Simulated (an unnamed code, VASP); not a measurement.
**One calculation of Sn, two programs**

Contents of INCAR:

```
SYSTEM = Sn
PREC = Accurate ; ENCUT = 400
EDIFF = 1E-6 ; ISMEAR = 0
SIGMA = 0.1 ; LREAL = .False.
LASPH = .True. ; NELM = 120
ALGO = Normal ; ISIF = 2
LWAVE = .False. ; LCHARG = .True.
GGA = PE ; LELF = .True.
LVHAR = .True. ; NBANDS = 28
GGA_COMPAT = .False.
```

File KPOINTS:

```
regular mesh
0
Gamma
  6 6 8
  0 0 0
```

POSCAR

```
Sn
1.0
    7.6874239552      0.0000000000      0.0000000000
   -3.8437119776      6.6575044348      0.0000000000
    0.0000000000      0.0000000000      4.2061446200
Sn
3
Direct
    0.0000000000      0.2482687400      0.5000000000
    0.7517312600      0.7517312600      0.5000000000
    0.2482687400      0.0000000000      0.5000000000
```

Input for the unnamed code:

```yaml
crystal:
  lattice:
    - [7.6874239552, 0.0, 0.0]
    - [-3.8437119776, 6.6575044348, 0.0]
    - [0.0, 0.0, 4.20614462]
  atoms:
    - { symbol: Sn, position: [0.0, 0.24826874, 0.5] }
    - { symbol: Sn, position: [0.75173126, 0.75173126, 0.5] }
    - { symbol: Sn, position: [0.24826874, 0.0, 0.5] }
basis:
  ecutwfc: 420
  fft_grid_basis: typed
kpoints:
  mp_grid: { grid: [6, 6, 8] }
hamiltonian:
  xc: pbe
  pseudopotentials: { kind: paw }
scf:
  occupations: { method: gaussian, width: 0.1 }
output:
  forces: true
  stress: true
  eigenvalues: true
  bader: true
  write_density: true
  volumetric_format: npy
```

Alike in both runs: task single point; functional PBE; k mesh 6 × 6 × 8; occupations gaussian, width 0.1 eV; no spin polarisation.

|  | VASP | unnamed code |
| --- | --- | --- |
| version | VASP 6.6.1 | unnamed code |
| potentials or method | VASP PAW PBE potentials, release 64 (Sn_d), cutoff 400 eV | scalar-relativistic, plane waves, PAW |
| valence electrons in the cell | 42 | 42 |

VASP gave:

```
gap on the k mesh at the Fermi level (eV) : none
rms of the force components (eV/Å)        : 0.611
```

**Question.** Estimate the unnamed code's values.

**Answer.** gap on the k mesh at the Fermi level (eV): none; rms of the force components (eV/Å): 0.614.

Atom by atom the forces differ by 0.002 eV/Å (rms over components). A gap of «none» marks a metal or a gap that the smearing closes.

How long it took:

|  | unnamed code | VASP |
| --- | --- | --- |
| wall time | 23 s | not given |
| run on | 2 threads | 1 core |
| processor | Arm Neoverse N1 | Intel Xeon Platinum 8488C (Sapphire Rapids) |
| launch command | `dft run input.yaml --threads 2 --pin off --max-ram 4096MiB --backend cpu --events-out ev --progress --plain --runs-dir out` | `mpirun -np 1 vasp_std > vasp.out` |

Each time is that of a single run on a host shared with other jobs, which can slow it. A time includes anything else that the run computed. The unnamed code was a development build. These times show the scale of the cost.
